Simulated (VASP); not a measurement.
# BaTe (Fm-3m) in VASP: notebook

BaTe is run at these levels: PBE; tasks: single point.

All numbers are computed with VASP 6.6.1; they aren't measurements. Logs are shortened: lines on timing, memory, paths and dates and some standing lists are left out, and cuts for length are marked.

## (1) The cell of the first run

The structure is cubic, space group Fm-3m (No. 225). The conventional cell has a = 7.065 Å, b = 7.065 Å, c = 7.065 Å, α = 90.00°, β = 90.00°, γ = 90.00°. Within 4.6 Å of Ba (site symmetry m-3m) lie 6 Te at 3.53 Å. Within 4.6 Å of Te (site symmetry m-3m) lie 6 Ba at 3.53 Å.

## (2) Single point, PBE

Input file INCAR:

```
PREC = Accurate
ENCUT = 520
EDIFF = 1E-6
ISMEAR = 0
SIGMA = 0.01
LREAL = False
LASPH = True
NELM = 60
ALGO = Normal
ISIF = 2
LWAVE = False
LCHARG = False
GGA = PE
NBANDS = 15
```

Input file KPOINTS:

```
regular mesh
0
Gamma
  4 4 4
```

Input file POSCAR:

```
BaTe
1.0
    0.0000000000      3.5323793482      3.5323793482
    3.5323793482      0.0000000000      3.5323793482
    3.5323793482      3.5323793482      0.0000000000
Ba Te
1 1
Direct
    0.0000000000      0.0000000000      0.0000000000
    0.5000000000      0.5000000000      0.5000000000
```

Potentials or basis: VASP PAW PBE potentials, release 64 (Ba_sv, Te).

On the command line:

```sh
> cat potpaw_PBE.64/Ba_sv/POTCAR potpaw_PBE.64/Te/POTCAR > POTCAR
> mpirun -np 1 vasp_std > vasp.out
```

OUTCAR:

```text
PREC = Accurate
   ENCUT = 520
   EDIFF = 1E-6
   ISMEAR = 0
   LREAL = False
   LASPH = True
   NELM = 60
   ISIF = 2
   GGA = PE

 ion  position               nearest neighbor table
   1  0.000  0.000  0.000-   2 3.53   2 3.53   2 3.53   2 3.53   2 3.53   2 3.53
   2  0.500  0.500  0.500-   1 3.53   1 3.53   1 3.53   1 3.53   1 3.53   1 3.53

  LATTYP: Found a face centered cubic cell.
 ALAT       =     7.0647586964

  Lattice vectors:

 A1 = (   0.0000000000,   3.5323793482,   3.5323793482)
 A2 = (   3.5323793482,   0.0000000000,   3.5323793482)
 A3 = (   3.5323793482,   3.5323793482,   0.0000000000)

Analysis of symmetry for initial positions (statically):
=====================================================================
 Subroutine PRICEL returns:
 Original cell was already a primitive cell.

 Routine SETGRP: Setting up the symmetry group for a
 face centered cubic supercell.

 Subroutine GETGRP returns: Found 48 space group operations
 (whereof 48 operations were pure point group operations)
 out of a pool of 48 trial point group operations.

The static configuration has the point symmetry O_h .

Analysis of symmetry for dynamics (positions and initial velocities):
=====================================================================
 Subroutine PRICEL returns:
 Original cell was already a primitive cell.

 Routine SETGRP: Setting up the symmetry group for a
 face centered cubic supercell.

 Subroutine GETGRP returns: Found 48 space group operations
 (whereof 48 operations were pure point group operations)
 out of a pool of 48 trial point group operations.

The dynamic configuration has the point symmetry O_h .

 Subroutine INISYM returns: Found 48 space group operations
 (whereof 48 operations are pure point group operations),
 and found     1 'primitive' translations

----------------------------------------------------------------------------------------

                                     Primitive cell

  volume of cell :      88.1520

  direct lattice vectors                    reciprocal lattice vectors
     0.000000000  3.532379348  3.532379348    -0.141547651  0.141547651  0.141547651
     3.532379348  0.000000000  3.532379348     0.141547651 -0.141547651  0.141547651
     3.532379348  3.532379348  0.000000000     0.141547651  0.141547651 -0.141547651

  length of vectors
     4.995538782  4.995538782  4.995538782     0.245167724  0.245167724  0.245167724

  position of ions in fractional coordinates (direct lattice)
     0.000000000  0.000000000  0.000000000
     0.500000000  0.500000000  0.500000000

  ion indices of the primitive-cell ions
   primitive index   ion index
                 1           1
                 2           2

[... 70 lines left out ...]
   EFERMI_NEDOS =   21; number of points for ismear=-14 and -15
   IALGO  =     38    algorithm
   IMIX   =      4    mixing-type and parameters
     AMIX     =   0.40;   BMIX     =  1.00
     AMIX_MAG =   1.60;   BMIX_MAG =  1.00
  volume/ion in A,a.u.               =      44.08       297.44
  Fermi-wavevector in a.u.,A,eV,Ry     =   0.926910  1.751606 11.689606  0.859162
  Thomas-Fermi vector in A             =   2.052923
   LORBIT       =      0    0 simple, 1 ext, 2 COOP (PROOUT), +10 PAW based schemes
   GGA     = PE    functional components
   LHFCALC =     F    Hartree Fock is set to
   AEXX    =    0.0000 exact exchange contribution
   IVDW    =     0    specifies the selected vdW correction
   LEPSILON=     F    determine dielectric tensor
   LRPA    =     F    only Hartree local field effects (RPA)
 non-spin polarized calculation
 Gauss-broadening in eV      SIGMA  =   0.01
  energy-cutoff  :      520.00
  volume of cell :       88.15
 maximum number of plane-waves:      2421
 NGX is ok and might be reduce to    40

 number of electron      16.0000000 magnetization

 Free energy of the ion-electron system (eV)
  ---------------------------------------------------
  ext. energy  EPLUGINS =         0.00000000
  ---------------------------------------------------
  free energy    TOTEN  =        -8.61980712 eV

  energy without entropy =       -8.61980712  energy(sigma->0) =       -8.61980712

 E-fermi :   2.2147     XC(G=0):  -8.1332

 val. band max:        2.1131129916   @ k =   0.0000   0.0000   0.0000
 cond. band min:       3.6848444535   @ k =   0.5000   0.5000   0.0000
 fundamental gap:      1.5717314619
 Fermi energy:         2.2147259912

 k-point     1 :       0.0000    0.0000    0.0000
  band No.  band energies     occupation
      1     -24.9909      2.00000
      2     -10.1353      2.00000
      3     -10.1353      2.00000
      4     -10.1353      2.00000
      5      -7.3658      2.00000
      6       2.1131      2.00000
      7       2.1131      2.00000
      8       2.1131      2.00000
      9       4.9143      0.00000
     10       5.0477      0.00000
     11       5.0477      0.00000
     12       5.0477      0.00000
     13       5.6353      0.00000
     14       5.6353      0.00000
[... 113 lines left out ...]
      2     -10.2651      2.00000
      3     -10.2651      2.00000
      4     -10.2651      2.00000
      5      -6.9889      2.00000
      6       0.8802      2.00000
      7       1.1818      2.00000
      8       1.1818      2.00000
      9       5.6113      0.00000
     10       5.6113      0.00000
     11       6.8480      0.00000
     12       7.1313      0.00000
     13       7.7589      0.00000
     14      10.0280      0.00000
     15      10.1581      0.00000

------------------------ aborting loop because EDIFF is reached ----------------------------------------

  FORCE on cell =-STRESS in cart. coord.  units (eV):
  Direction    XX          YY          ZZ          XY          YZ          ZX
  --------------------------------------------------------------------------------------
  -------------------------------------------------------------------------------------
  Total        0.1937678      0.1937678      0.1937678     -0.0000000      0.0000000     -0.0000000
  in kB        3.5217633      3.5217633      3.5217633     -0.0000000      0.0000000     -0.0000000
  external PRESSURE =       3.5217633 kB  Pullay stress =       0.0000000 kB

 VOLUME and BASIS-vectors are now :
 -----------------------------------------------------------------------------
  energy-cutoff  :      520.00
  volume of cell :       88.15
      direct lattice vectors                 reciprocal lattice vectors
     0.000000000  3.532379348  3.532379348    -0.141547651  0.141547651  0.141547651
     3.532379348  0.000000000  3.532379348     0.141547651 -0.141547651  0.141547651
     3.532379348  3.532379348  0.000000000     0.141547651  0.141547651 -0.141547651

 POSITION                                       TOTAL-FORCE (eV/Angst)
 -----------------------------------------------------------------------------------
      0.00000      0.00000      0.00000         0.000000      0.000000      0.000000
      3.53238      3.53238      3.53238        -0.000000     -0.000000     -0.000000
 -----------------------------------------------------------------------------------
    total drift:                                0.000000     -0.000000     -0.000000

  FREE ENERGIE OF THE ION-ELECTRON SYSTEM (eV)
  ---------------------------------------------------
  free  energy   TOTEN  =        -8.6198071249 eV

  energy  without entropy=       -8.6198071249  energy(sigma->0) =       -8.61980712
```

stdout:

```text
POSCAR found type information on POSCAR BaTe
 POSCAR found :  2 types and       2 ions
 scaLAPACK will be used
 LDA part: xc-table for (Slater+PW92), standard interpolation
 POSCAR, INCAR and KPOINTS ok, starting setup
 FFT: planning ... GRIDC
 FFT: planning ... GRID_SOFT
 FFT: planning ... GRID
 WAVECAR not read
 entering main loop
```

It took 18 s on 1 thread of Intel Xeon Platinum 8275CL at 3.00GHz (Skylake/Cascade Lake), shared host; peak memory 0.23 GiB.

What came out:

* Free energy: -8.6198 eV
* Pressure: 0.4 GPa
* Band gap on the k mesh: 1.57 eV (least direct gap 1.95 eV)

Caveat: spin-orbit coupling is left out, which moves the levels of the heavy elements. A k mesh can miss the band edges.

## (3) Single point, PBE

Input file INCAR:

```
SYSTEM = BaTe
  PREC = Accurate
  ENCUT = 520
  EDIFF = 1E-6
  ISMEAR = 0
  SIGMA = 0.01
  LREAL = .FALSE.
  LASPH = .TRUE.
  NELM = 80
  ALGO = Normal
  ISIF = 2
  LWAVE = .FALSE.
  LCHARG = .TRUE.
  GGA = PE
  LELF = .TRUE.
  LVHAR = .TRUE.
  NBANDS = 15
```

Input file KPOINTS:

```
Automatic mesh
0
G
  4 4 4
  0 0 0
```

POSCAR is that of step 2.

Potentials or basis: VASP PAW PBE potentials, release 64 (Ba_sv, Te).

On the command line:

```sh
> cat potpaw_PBE.64/Ba_sv/POTCAR potpaw_PBE.64/Te/POTCAR > POTCAR
> mpirun -np 1 vasp_std > vasp.out
```

Run time: 20 s. Hardware: 1 thread of Intel Xeon Platinum 8275CL at 3.00GHz (Skylake/Cascade Lake), shared host; peak memory 0.23 GiB.

The run converged. Its results:

```
Free energy            : -8.6198 eV
Pressure               : 0.4 GPa
Band gap on the k mesh : 1.57 eV (least direct gap 1.95 eV)
```

Levels at points of the mesh, in eV from the valence-band top:
```csv
k point,band 5,band 6,band 7,band 8,band 9,band 10,band 11,band 12
"(0.00, 0.00, 0.00)",-9.48,0.00,0.00,0.00,2.80,2.93,2.93,2.93
"(0.50, 0.00, 0.00)",-8.82,-2.16,-1.08,-1.08,4.15,4.68,4.82,4.82
"(0.50, 0.50, 0.00)",-9.28,-1.13,-0.38,-0.38,1.57,4.38,4.52,5.46
```

Caveat: spin-orbit coupling is left out, which moves the levels of the heavy elements.
